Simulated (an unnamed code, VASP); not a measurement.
**Two plane-wave programs on AlNi2**

```
Al Ni
1.0
     3.97884    0.00000    0.00000
    -1.98942    3.44578    0.00000
     0.00000    0.00000    4.90957
Al Ni
2 4
Direct
  0.33333 0.66667 0.18994
  0.66667 0.33333 0.81006
  0.33333 0.66667 0.68535
  0.66667 0.33333 0.31465
  0.00000 0.00000 0.50000
  0.00000 0.00000 0.00000
```

Alike in both runs: functional r2SCAN; k mesh 12 × 12 × 8; occupations gaussian, width 0.1 eV; no spin polarisation.

The unnamed code relaxed the structure, and its values are those at the end. VASP's run is a single point on that final structure, the one shown.

```csv
,VASP,unnamed code
version,VASP 6.6.1,unnamed code
potentials or method,"VASP PAW PBE potentials, release 64 (Al, Ni)","scalar-relativistic, plane waves, PAW"
plane-wave cutoff (eV),520,650
valence electrons in the cell,46,78
```

|  | VASP | unnamed code | unnamed code less VASP |
| --- | --- | --- | --- |
| gap on the k mesh at the Fermi level (eV) | none | none | - |
| pressure (GPa) | 0.0 | 0.0 | -0.05 |

VASP's potentials were made for PBE, not for r2SCAN. A gap of «none» marks a metal or a gap that the smearing closes. VASP's potentials hold 46 valence electrons a cell and the unnamed code's 78, so a difference there can come from the potentials and not from the codes.

How long it took:

|  | unnamed code | VASP |
| --- | --- | --- |
| wall time | 109 s | not given |
| run on | 1 thread | 1 core |
| processor | AMD EPYC 9R45 (Zen 5) | virtual AMD Turin |
| launch command | `dft run input.yaml --threads 1 --pin off --max-ram 2560MiB --backend cpu --events-out ev --progress --plain --runs-dir out` | `mpirun -np 1 vasp_std > vasp.out` |

Each time is that of a single run on a host shared with other jobs, which can slow it. The unnamed code's time covers its whole relaxation, of 4 steps. The unnamed code was a development build. These times show the scale of the cost.
